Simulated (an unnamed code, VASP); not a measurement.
VAu: VASP beside the unnamed code

POSCAR

```
VAu
1.0
    0.0000000000      2.5615591651      2.5615591651
    2.5615591651      0.0000000000      2.5615591651
    2.5615591651      2.5615591651      0.0000000000
V Au
1 1
Direct
    0.0000000000      0.0000000000      0.0000000000
    0.7500000000      0.7500000000      0.7500000000
```

The input INCAR.step1:

```
SYSTEM = VAu
ALGO = Normal
EDIFF = 1E-4
ENCUT = 520
GGA = PE
ISMEAR = 0
ISPIN = 2
LASPH = .True.
LCHARG = .False.
LMAXMIX = 4
LREAL = .False.
LWAVE = .True.
MAGMOM = 2 0
NBANDS = 23
NELM = 150
PREC = Accurate
SIGMA = 0.1
```

Contents of INCAR.step2:

```
SYSTEM = VAu
ALGO = Normal
EDIFF = 1E-6
ENCUT = 520
ISIF = 2
ISMEAR = 0
ISPIN = 2
ISTART = 1
LASPH = .True.
LCHARG = .False.
LMAXMIX = 4
LMIXTAU = .True.
LORBIT = 11
LREAL = .False.
LWAVE = .False.
MAGMOM = 2 0
METAGGA = R2SCAN
NBANDS = 23
NELM = 150
PREC = Accurate
SIGMA = 0.1
```

The input KPOINTS:

```
k-points
0
Gamma
  6 6 6
  0 0 0
```

Input for the unnamed code:

```yaml
crystal:
  lattice:
    - [0.0, 2.5615591651, 2.5615591651]
    - [2.5615591651, 0.0, 2.5615591651]
    - [2.5615591651, 2.5615591651, 0.0]
  atoms:
    - { symbol: V, position: [0.0, 0.0, 0.0], spin: 2.0 }
    - { symbol: Au, position: [0.75, 0.75, 0.75] }
basis:
  ecutwfc: 500
kpoints:
  mp_grid: { grid: [6, 6, 6] }
hamiltonian:
  xc: r2scan
scf:
  occupations: { method: gaussian, width: 0.1 }
  lower_state_search: "off"
output:
  forces: true
  stress: true
  eigenvalues: true
  populations: true
magnetization:
  spin_polarized: true
```

Alike in both runs: task single point; functional r2SCAN; k mesh 6 × 6 × 6; occupations gaussian, width 0.1 eV; collinear spin.

|  | VASP | unnamed code |
| --- | --- | --- |
| version | VASP 6.6.1 | unnamed code |
| potentials or method | VASP PAW PBE potentials, release 64 (V_sv, Au) | scalar-relativistic, plane waves, PAW |
| plane-wave cutoff (eV) | 520 | 500 |
| valence electrons in the cell | 24 | 32 |

The unnamed code gave:

| Quantity | Value |
| --- | --- |
| gap on the k mesh at the Fermi level (eV) | none |
| net moment per atom (μB) | 0.84 |
| size of the moment on the site where the two differ most (μB) | 1.24 |

Estimate VASP's values.

gap on the k mesh at the Fermi level (eV): none; net moment per atom (μB): 0.84; size of the moment on the site where the two differ most (μB): 1.45.

VASP's potentials were made for PBE, not for r2SCAN. Site moments also hang on the region over which each program counts them. A gap of «none» marks a metal or a gap that the smearing closes. VASP's potentials hold 24 valence electrons a cell and the unnamed code's 32, so a difference there can come from the potentials and not from the codes. The unnamed code's warnings: stability check not made.

Neither program's run includes spin-orbit coupling.

How long it took:

|  | VASP | unnamed code |
| --- | --- | --- |
| wall time | not given | 17 s |
| run on | 1 core | 1 thread |
| processor | Intel Xeon Platinum 8488C (Sapphire Rapids) | Intel Xeon Platinum 8259CL (Skylake/Cascade Lake) |
| launch command | `mpirun -np 1 vasp_std > vasp.out` | `dft run input.yaml --threads 1 --pin off --max-ram 2560MiB --backend cpu --events-out ev --progress --plain --runs-dir out` |

Each run was timed once on a shared host, so it is rough. A time includes anything else that the run computed. The unnamed code was a development build.
